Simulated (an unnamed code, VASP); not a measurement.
## Two plane-wave programs on ZrS

```
Zr S
1.0
     2.61246    2.61246    0.00000
    -2.61246    2.61246    0.00000
     0.00000    0.00000    5.12043
Zr S
2 2
Direct
  0.00000 0.00000 0.00000
  0.50000 0.50000 0.50000
  0.50000 0.50000 0.00000
  0.00000 0.00000 0.50000
```

Change from the starting cell: strain along c alone, the other axes held, atoms relaxed: -2.0 %.

Alike in both runs: task single point; functional r2SCAN; k mesh 14 × 14 × 10; occupations gaussian, width 0.1 eV; no spin polarisation.

```csv
,VASP,unnamed code
version,VASP 6.6.1,unnamed code
potentials or method,"VASP PAW PBE potentials, release 64 (Zr_sv, S), cutoff 520 eV","scalar-relativistic, plane waves, PAW"
valence electrons in the cell,36,36
```

```csv
,VASP,unnamed code,unnamed code less VASP
gap on the k mesh at the Fermi level (eV),none,none,-
pressure (GPa),3.0,3.0,+0.02
"traceless stress, the component that is largest in VASP (GPa)",4.09,4.09,-0.002
```

VASP's potentials were made for PBE, not for r2SCAN. A gap of «none» marks a metal or a gap that the smearing closes.

Time and hardware:

|  | VASP | unnamed code |
| --- | --- | --- |
| wall time | not given | 23 s |
| run on | 1 core | 1 thread |
| processor | Intel Xeon 6975P-C (Granite Rapids) | Intel Xeon 6975P-C (Granite Rapids) |
| launch command | `mpirun -np 1 vasp_std > vasp.out` | `dft run input.yaml --threads 1 --pin off --max-ram 2560MiB --backend cpu --events-out ev --progress --plain --runs-dir out` |

Each run was timed once on a host shared with other jobs, which can slow it. A time includes anything else that the run computed. The unnamed code was a development build. These times show the scale of the cost.
